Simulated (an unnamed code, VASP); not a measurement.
## Sr in VASP and in the unnamed code

```
Sr
1.0
     4.33564    0.00000    0.00000
    -2.16782    3.75477    0.00000
     0.00000    0.00000   14.19273
Sr
4
Direct
  0.00000 0.00000 0.00000
  0.00000 0.00000 0.50000
  0.33333 0.66667 0.25000
  0.66667 0.33333 0.75000
```

Alike in both runs: task single point; functional revPBE; k mesh 10 × 10 × 3; occupations fermi-dirac, width 0.1 eV; no spin polarisation.

```csv
,VASP,unnamed code
version,VASP 6.6.1,unnamed code
potentials or method,"VASP PAW PBE potentials, release 64 (Sr_sv)","plane waves (420 eV) with PAW, scalar-relativistic"
plane-wave cutoff (eV),520,420
valence electrons in the cell,40,40
```

|  | VASP | unnamed code | unnamed code less VASP |
| --- | --- | --- | --- |
| pressure (GPa) | 0.0 | 0.0 | -0.01 |

VASP's potentials were made for PBE, not for revPBE. With one functional, cell and mesh, what is left measures potentials, basis and numerics.

Cost of the runs:

- unnamed code: 4.7 s of wall time on 2 threads of an Arm Neoverse V1.

Each time is that of a single run on a host shared with other jobs, which can slow it. A time includes anything else that the run computed. The unnamed code was a development build.
